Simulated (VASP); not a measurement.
InSb, 4 atoms in the cell. The structure is orthorhombic, space group Pmmn (No. 59). The conventional cell has a = 5.920 Å, b = 5.938 Å, c = 3.222 Å, α = 90.00°, β = 90.00°, γ = 90.00°. Within 4.2 Å of In (site symmetry mm2) lie 8 Sb at 3.09 to 3.79 Å and 6 In at 3.22 to 4.19 Å. Within 4.1 Å of Sb (site symmetry mm2) lie 8 In at 3.09 to 3.79 Å and 2 Sb at 3.22 Å. 

```yaml
Program: VASP 6.6.1
Task: single point
Functional: PBE
Potentials_or_basis: VASP PAW PBE potentials, release 64 (In_d, Sb)
Cutoff: 520 eV
k_mesh: 8 × 8 × 14
Occupations: fermi-dirac, width 0.3 eV
Spin: no spin polarisation
Dipole_correction: no
Further_INCAR_settings: ALGO = Normal; EDIFF = 1e-06; NBANDS = 26
```

Potentials or basis: VASP PAW PBE potentials, release 64 (In_d, Sb).

Command:

```bash
$ cat potpaw_PBE.64/In_d/POTCAR potpaw_PBE.64/Sb/POTCAR > POTCAR
$ mpirun -np 1 vasp_std > vasp.out
```

Hardware: 1 thread of Intel(R) Xeon(R) 6975P-C (Granite Rapids), on a shared host.

Q: How long does it take, and how much memory?

A: It took 3.2 min on 1 thread of Intel(R) Xeon(R) 6975P-C (Granite Rapids), on a shared host, peak memory 0.61 GiB. Counts: scf iterations 12, k points 200.
